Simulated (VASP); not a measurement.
# Pt (Fm-3m) in VASP: further runs

Runs on Pt. Level: revPBE. Tasks: single point, relaxation of cell and atoms.

Program: VASP 6.6.1. These are calculated values, not measurements. Logs are shortened: lines on timing, memory, paths and dates and some standing lists are left out, and cuts for length are marked.

### Step 1. The cell of the first run

Symmetry: Fm-3m, No. 225, cubic system. Conventional cell: a = 3.986 Å, b = 3.986 Å, c = 3.986 Å, α = 90.00°, β = 90.00°, γ = 90.00°. Pt (site symmetry m-3m) has 12 Pt at 2.82 Å within 3.7 Å.

### Step 2. Single point, revPBE, collinear spin

The input, INCAR:

```
ALGO = Normal ; EDIFF = 1E-6
ENCUT = 520 ; GGA = RE
ISIF = 2 ; ISMEAR = -1
ISPIN = 2 ; LASPH = T
LCHARG = F ; LMAXMIX = 4
LORBIT = 11 ; LREAL = F
LWAVE = F ; MAGMOM = 1
NBANDS = 15 ; NELM = 150
PREC = Accurate ; SIGMA = 0.05
```

The input, KPOINTS:

```
k-points
0
Gamma
  14 14 14
```

The input, POSCAR:

```
Pt
1.0
    0.0000000000      1.9928227449      1.9928227449
    1.9928227449      0.0000000000      1.9928227449
    1.9928227449      1.9928227449      0.0000000000
Pt
1
Direct
    0.0000000000      0.0000000000      0.0000000000
```

Potentials or basis: VASP PAW PBE potentials, release 64 (Pt).

Launch:

```
cat potpaw_PBE.64/Pt/POTCAR > POTCAR
mpirun -np 1 vasp_std > vasp.out
```

OUTCAR:

```text
EDIFF = 1E-6
   ENCUT = 520
   GGA = RE
   ISIF = 2
   ISMEAR = -1
   ISPIN = 2
   LASPH = T
   LORBIT = 11
   LREAL = F
   NELM = 150
   PREC = Accurate

 ion  position               nearest neighbor table
   1  0.000  0.000  0.000-

  LATTYP: Found a face centered cubic cell.
 ALAT       =     3.9856454898

  Lattice vectors:

 A1 = (   0.0000000000,   1.9928227449,   1.9928227449)
 A2 = (   1.9928227449,   0.0000000000,   1.9928227449)
 A3 = (   1.9928227449,   1.9928227449,   0.0000000000)

Analysis of symmetry for initial positions (statically):
=====================================================================
 Subroutine PRICEL returns:
 Original cell was already a primitive cell.

 Routine SETGRP: Setting up the symmetry group for a
 face centered cubic supercell.

 Subroutine GETGRP returns: Found 48 space group operations
 (whereof 48 operations were pure point group operations)
 out of a pool of 48 trial point group operations.

The static configuration has the point symmetry O_h .

Analysis of symmetry for dynamics (positions and initial velocities):
=====================================================================
 Subroutine PRICEL returns:
 Original cell was already a primitive cell.

 Routine SETGRP: Setting up the symmetry group for a
 face centered cubic supercell.

 Subroutine GETGRP returns: Found 48 space group operations
 (whereof 48 operations were pure point group operations)
 out of a pool of 48 trial point group operations.

The dynamic configuration has the point symmetry O_h .

Analysis of structural, dynamic, and magnetic symmetry:
=====================================================================
 Subroutine PRICEL returns:
 Original cell was already a primitive cell.

 Routine SETGRP: Setting up the symmetry group for a
 face centered cubic supercell.

 Subroutine GETGRP returns: Found 48 space group operations
 (whereof 48 operations were pure point group operations)
 out of a pool of 48 trial point group operations.

The overall configuration has the point symmetry O_h .

 Subroutine INISYM returns: Found 48 space group operations
 (whereof 48 operations are pure point group operations),
 and found     1 'primitive' translations

----------------------------------------------------------------------------------------

                                     Primitive cell

  volume of cell :      15.8284

  direct lattice vectors                    reciprocal lattice vectors
     0.000000000  1.992822745  1.992822745    -0.250900388  0.250900388  0.250900388
     1.992822745  0.000000000  1.992822745     0.250900388 -0.250900388  0.250900388
     1.992822745  1.992822745  0.000000000     0.250900388  0.250900388 -0.250900388

  length of vectors
     2.818276953  2.818276953  2.818276953     0.434572220  0.434572220  0.434572220

  position of ions in fractional coordinates (direct lattice)
     0.000000000  0.000000000  0.000000000

  ion indices of the primitive-cell ions
   primitive index   ion index
                 1           1

----------------------------------------------------------------------------------------

 KPOINTS: k-points

Automatic generation of k-mesh.
 Grid dimensions read from file:
 generate k-points for:   14   14   14

 Generating k-lattice:

  Cartesian coordinates                     Fractional coordinates (reciprocal lattice)
    -0.017921456  0.017921456  0.017921456     0.071428571  0.000000000  0.000000000
     0.017921456 -0.017921456  0.017921456     0.000000000  0.071428571  0.000000000
     0.017921456  0.017921456 -0.017921456     0.000000000  0.000000000  0.071428571

  Length of vectors
     0.031040873  0.031040873  0.031040873

  Shift w.r.t. Gamma in fractional coordinates (k-lattice)
     0.000000000  0.000000000  0.000000000

 Subroutine IBZKPT returns following result:
 ===========================================

 Found    104 irreducible k-points:

 Following reciprocal coordinates:
            Coordinates               Weight
  0.000000  0.000000  0.000000      1.000000
  0.071429  0.000000  0.000000      8.000000
  0.142857  0.000000  0.000000      8.000000
  0.214286  0.000000  0.000000      8.000000
  0.285714  0.000000  0.000000      8.000000
  0.357143  0.000000  0.000000      8.000000
[... 16 lines left out ...]
  0.214286  0.142857  0.000000     24.000000
  0.285714  0.142857  0.000000     24.000000
 [... further k-points ...]
   k-points           NKPTS =    104   k-points in BZ     NKDIM =    104   number of bands    NBANDS=     15
   number of dos      NEDOS =    301   number of ions     NIONS =      1
   total plane-waves  NPLWV =  13824
   dimension x,y,z NGX =    24 NGY =   24 NGZ =   24
   dimension x,y,z NGXF=    48 NGYF=   48 NGZF=   48
   ions per type =               1
   NGX,Y,Z   is equivalent  to a cutoff of  14.16, 14.16, 14.16 a.u.
   NGXF,Y,Z  is equivalent  to a cutoff of  28.31, 28.31, 28.31 a.u.
 SYSTEM =  unknown system
   PREC   = accura    normal or accurate (medium, high low for compatibility)
   ISTART =      0    job   : 0-new  1-cont  2-samecut
   ICHARG =      2    charge: 1-file 2-atom 10-const
   ISPIN  =      2    spin polarized calculation?
   LNONCOLLINEAR =      F non collinear calculations
   LSORBIT =      F    spin-orbit coupling
   LASPH  =      T    aspherical Exc in radial PAW
   ENCUT  =  520.0 eV  38.22 Ry    6.18 a.u.   5.24  5.24  5.24*2*pi/ulx,y,z
   NELM   =    150;   NELMIN=  2; NELMDL= -5     # of ELM steps
   EDIFF  = 0.1E-05   stopping-criterion for ELM
   LREAL  =      F    real-space projection
   EDIFFG = 0.1E-04   stopping-criterion for IOM
   NSW    =      0    number of steps for IOM
   IBRION =     -1    ionic relax: 0-MD 1-quasi-New 2-CG
   NFREE  =      0    steps in history (QN), initial steepest desc. (CG)
   ISIF   =      2    stress and relaxation
   ISYM   =      2    0-nonsym 1-usesym 2-fastsym
   POTIM  = 0.5000    time-step for ionic-motion
   TEBEG  =    0.0;   TEEND  =   0.0 temperature during run
   PSTRESS=    0.0 pullay stress
   NELECT =      10.0000    total number of electrons
   NUPDOWN=      -1.0000    fix difference up-down
   EMIN   =  10.00;   EMAX   =-10.00  energy-range for DOS
   EFERMI =   0.00;   METHOD = LEGACY
   ISMEAR =    -1;   SIGMA  =   0.05  broadening in eV -4-tet -1-fermi 0-gaus
   EFERMI_NEDOS =   21; number of points for ismear=-14 and -15
   IALGO  =     38    algorithm
   IMIX   =      4    mixing-type and parameters
     AMIX     =   0.40;   BMIX     =  1.00
     AMIX_MAG =   1.60;   BMIX_MAG =  1.00
  volume/ion in A,a.u.               =      15.83       106.82
  Fermi-wavevector in a.u.,A,eV,Ry     =   1.404741  2.654575 26.848327  1.973296
  Thomas-Fermi vector in A             =   2.527272
   LORBIT       =     11    0 simple, 1 ext, 2 COOP (PROOUT), +10 PAW based schemes
   GGA     = RE    functional components
   LHFCALC =     F    Hartree Fock is set to
   AEXX    =    0.0000 exact exchange contribution
   IVDW    =     0    specifies the selected vdW correction
   LEPSILON=     F    determine dielectric tensor
   LRPA    =     F    only Hartree local field effects (RPA)
 spin polarized calculation
  energy-cutoff  :      520.00
  volume of cell :       15.83
 maximum number of plane-waves:       444
 NGX is ok and might be reduce to    24

 number of electron      10.0000001 magnetization      -0.0046538

 number of electron      10.0000001 magnetization       0.0010911

 Free energy of the ion-electron system (eV)
  ---------------------------------------------------
  ext. energy  EPLUGINS =         0.00000000
  ---------------------------------------------------
  free energy    TOTEN  =        -5.59211748 eV

  energy without entropy =       -5.57695229  energy(sigma->0) =       -5.58453489

 E-fermi :  10.3985     XC(G=0): -13.1589

 val. band max:       10.3869095257   @ k =   0.5000   0.3571   0.0714
 cond. band min:      10.4036705957   @ k =   0.4286   0.1429   0.0000
 fundamental gap:      0.0167610700
 Fermi energy:        10.3984901438

 spin component 1

 k-point     1 :       0.0000    0.0000    0.0000
  band No.  band energies     occupation
      1       0.7597      1.00000
      2       6.9198      1.00000
      3       6.9198      1.00000
      4       6.9198      1.00000
      5       8.9026      1.00000
      6       8.9026      1.00000
      7      25.1638      0.00000
      8      29.8775      0.00000
      9      29.8775      0.00000
     10      29.8775      0.00000
     11      35.0401      0.00000
     12      41.5151      0.00000
     13      41.5151      0.00000
     14      41.5151      0.00000
     15      42.5880      0.00000
[... 397 lines left out ...]
 k-point    24 :       0.2857    0.1429    0.0000
  band No.  band energies     occupation
      1       3.1950      1.00000
      2       5.9369      1.00000
      3       7.2458      1.00000
      4       7.7784      1.00000
      5       8.8229      1.00000
      6       9.6142      1.00000
      7      24.3312      0.00000
      8      27.5680      0.00000
      9      28.8471      0.00000
     10      30.3303      0.00000
     11      33.9852      0.00000
     12      35.9339      0.00000
     13      37.0967      0.00000
     14      40.9486      0.00000
     15      43.6963      0.00000

 [... further k-points ...]

 spin component 2

 k-point     1 :       0.0000    0.0000    0.0000
  band No.  band energies     occupation
      1       0.7598      1.00000
      2       6.9205      1.00000
      3       6.9205      1.00000
      4       6.9205      1.00000
      5       8.9033      1.00000
      6       8.9033      1.00000
      7      25.1638      0.00000
      8      29.8774      0.00000
      9      29.8774      0.00000
     10      29.8774      0.00000
     11      35.0399      0.00000
     12      41.5152      0.00000
     13      41.5152      0.00000
     14      41.5152      0.00000
     15      42.5889      0.00000
[... 397 lines left out ...]
 k-point    24 :       0.2857    0.1429    0.0000
  band No.  band energies     occupation
      1       3.1951      1.00000
      2       5.9376      1.00000
      3       7.2464      1.00000
      4       7.7791      1.00000
      5       8.8236      1.00000
      6       9.6150      1.00000
      7      24.3313      0.00000
      8      27.5680      0.00000
      9      28.8472      0.00000
     10      30.3303      0.00000
     11      33.9854      0.00000
     12      35.9340      0.00000
     13      37.0968      0.00000
     14      40.9488      0.00000
     15      43.8006      0.00000

 [... further k-points ...]
[... 5 lines left out ...]
  --------------------------------------------------------------------------------------
  -------------------------------------------------------------------------------------
  Total       -0.0496893     -0.0496893     -0.0496893      0.0000000      0.0000000      0.0000000
  in kB       -5.0296439     -5.0296439     -5.0296439      0.0000000      0.0000000      0.0000000
  external PRESSURE =      -5.0296439 kB  Pullay stress =       0.0000000 kB

 VOLUME and BASIS-vectors are now :
 -----------------------------------------------------------------------------
  energy-cutoff  :      520.00
  volume of cell :       15.83
      direct lattice vectors                 reciprocal lattice vectors
     0.000000000  1.992822745  1.992822745    -0.250900388  0.250900388  0.250900388
     1.992822745  0.000000000  1.992822745     0.250900388 -0.250900388  0.250900388
     1.992822745  1.992822745  0.000000000     0.250900388  0.250900388 -0.250900388

 POSITION                                       TOTAL-FORCE (eV/Angst)
 -----------------------------------------------------------------------------------
      0.00000      0.00000      0.00000         0.000000     -0.000000      0.000000
 -----------------------------------------------------------------------------------
    total drift:                               -0.000000     -0.000000     -0.000000

  FREE ENERGIE OF THE ION-ELECTRON SYSTEM (eV)
  ---------------------------------------------------
  free  energy   TOTEN  =        -5.5921174778 eV

  energy  without entropy=       -5.5769522938  energy(sigma->0) =       -5.58453489

 total charge

# of ion       s       p       d       tot
------------------------------------------
    1        0.614   0.554   8.011   9.179

 magnetization (x)

# of ion       s       p       d       tot
------------------------------------------
    1       -0.000  -0.000   0.001   0.001
```

Run time: 19 s. Hardware: 1 thread of Intel Xeon 6975P-C (Granite Rapids), shared host; peak memory 0.17 GiB.

Results:

| Item | Value |
| --- | --- |
| Free energy | -5.5921 eV |
| Pressure | -0.5 GPa |
| Band gap on the k mesh | zero (filled and empty bands overlap) |
| Net moment | 0.00 μB per cell |
| Valence electrons inside the program's atomic spheres | Pt 9.18 |

Levels at points of the mesh, in eV from the Fermi level:
Spin up:
```tsv
k point	band 3	band 4	band 5	band 6	band 7	band 8
(0.00, 0.00, 0.00)	-3.48	-3.48	-1.50	-1.50	14.77	19.48
(0.50, 0.00, 0.00)	-3.54	-0.24	0.04	0.04	5.52	14.32
(0.50, 0.50, 0.00)	0.01	0.46	0.46	1.91	8.41	11.28
```
Spin down:
```csv
k point,band 2,band 3,band 4,band 5,band 6,band 7,band 8,band 9
"(0.00, 0.00, 0.00)",-3.48,-3.48,-3.48,-1.50,-1.50,14.77,19.48,19.48
"(0.50, 0.00, 0.00)",-3.53,-3.53,-0.24,0.04,0.04,5.52,14.32,18.68
"(0.50, 0.50, 0.00)",-6.10,0.01,0.46,0.46,1.91,8.41,11.28,11.28
```

Caveat: the PAW data sets were made with another functional, which shifts forces and pressure a little; spin-orbit coupling is left out, which moves the levels of the heavy elements.

### Step 3. Relaxation of cell and atoms, revPBE, collinear spin

This run uses another cell than the first one, of 15.09 Å³/atom.

The input, INCAR:

```
PREC = Accurate ; ENCUT = 600
EDIFF = 1E-7 ; ISMEAR = -1
SIGMA = 0.05 ; LREAL = False
LASPH = True ; NELM = 150
ALGO = Normal ; ISIF = 3
LWAVE = False ; LCHARG = False
ISPIN = 2 ; MAGMOM = 1
LORBIT = 11 ; LMAXMIX = 4
GGA = RE ; IBRION = 2
NSW = 80 ; EDIFFG = -0.01
```

The input, KPOINTS:

```
regular mesh
0
Gamma
  14 14 14
```

The input, POSCAR:

```
Pt
1.0
    0.0000000000      1.9615500000      1.9615500000
    1.9615500000      0.0000000000      1.9615500000
    1.9615500000      1.9615500000      0.0000000000
Pt
1
Direct
    0.0000000000      0.0000000000      0.0000000000
```

Potentials or basis: VASP PAW PBE potentials, release 64 (Pt).

Launch:

```
cat potpaw_PBE.64/Pt/POTCAR > POTCAR
mpirun -np 1 vasp_std > vasp.out
```

Run time: 36 s. Hardware: 1 thread of Intel Xeon 6975P-C (Granite Rapids), shared host; peak memory 0.18 GiB.

Results (log left out):

```
Free energy                                           : -5.5922 eV
Relaxed volume                                        : 15.80 Å³/atom
Relaxed cell                                          : a = 2.817 Å, b = 2.817 Å, c = 2.817 Å, α = 60.00°, β = 60.00°, γ = 60.00°
Space group after relaxing (to 0.1 Å)                 : Fm-3m (No. 225)
Energy gained by relaxing                             : 25.5 meV/atom
Ionic steps                                           : 4
Pressure after relaxing                               : -0.1 GPa
Band gap on the k mesh                                : zero (filled and empty bands overlap)
Net moment                                            : 0.00 μB per cell
Valence electrons inside the program's atomic spheres : Pt 9.18
```

The path:
| step | energy change (eV) | largest force (eV/Å) | pressure (GPa) | volume (Å³) |
| --- | --- | --- | --- | --- |
| 1 | 0.0000 | 0.0000 | 12.25 | 15.09 |
| 2 | 0.1132 | 0.0000 | -19.89 | 17.76 |
| 3 | -0.0255 | 0.0000 | -0.49 | 15.83 |
| 4 | -0.0255 | 0.0000 | -0.06 | 15.80 |

Final structure:
```
Pt
1.0
     0.00000    1.99171    1.99171
     1.99171    0.00000    1.99171
     1.99171    1.99171    0.00000
Pt
1
Direct
  0.00000 0.00000 0.00000
```

Levels at points of the mesh, in eV from the Fermi level:
Spin up:
| k point | band 1 | band 2 | band 3 | band 4 | band 5 | band 6 | band 7 | band 8 | band 9 | band 10 |
| --- | --- | --- | --- | --- | --- | --- | --- | --- | --- | --- |
| (0.00, 0.00, 0.00) | -9.66 | -3.49 | -3.49 | -3.49 | -1.50 | -1.50 | 14.76 | 19.48 | 19.48 | 19.48 |
| (0.50, 0.00, 0.00) | -6.82 | -3.54 | -3.54 | -0.25 | 0.04 | 0.04 | 5.53 | 14.32 | 18.69 | 18.69 |
| (0.50, 0.50, 0.00) | -6.55 | -6.12 | 0.01 | 0.46 | 0.46 | 1.91 | 8.43 | 11.28 | 11.28 | 19.60 |
Spin down:
| k point | band 1 | band 2 | band 3 | band 4 | band 5 | band 6 | band 7 | band 8 | band 9 | band 10 |
| --- | --- | --- | --- | --- | --- | --- | --- | --- | --- | --- |
| (0.00, 0.00, 0.00) | -9.66 | -3.49 | -3.49 | -3.49 | -1.50 | -1.50 | 14.76 | 19.48 | 19.48 | 19.48 |
| (0.50, 0.00, 0.00) | -6.82 | -3.54 | -3.54 | -0.25 | 0.04 | 0.04 | 5.53 | 14.32 | 18.69 | 18.69 |
| (0.50, 0.50, 0.00) | -6.55 | -6.12 | 0.01 | 0.46 | 0.46 | 1.91 | 8.43 | 11.28 | 11.28 | 19.60 |

Caveat: the PAW data sets were made with another functional, which shifts forces and pressure a little; spin-orbit coupling is left out, which moves the levels of the heavy elements. Zero-point motion and thermal expansion aren't in these numbers.
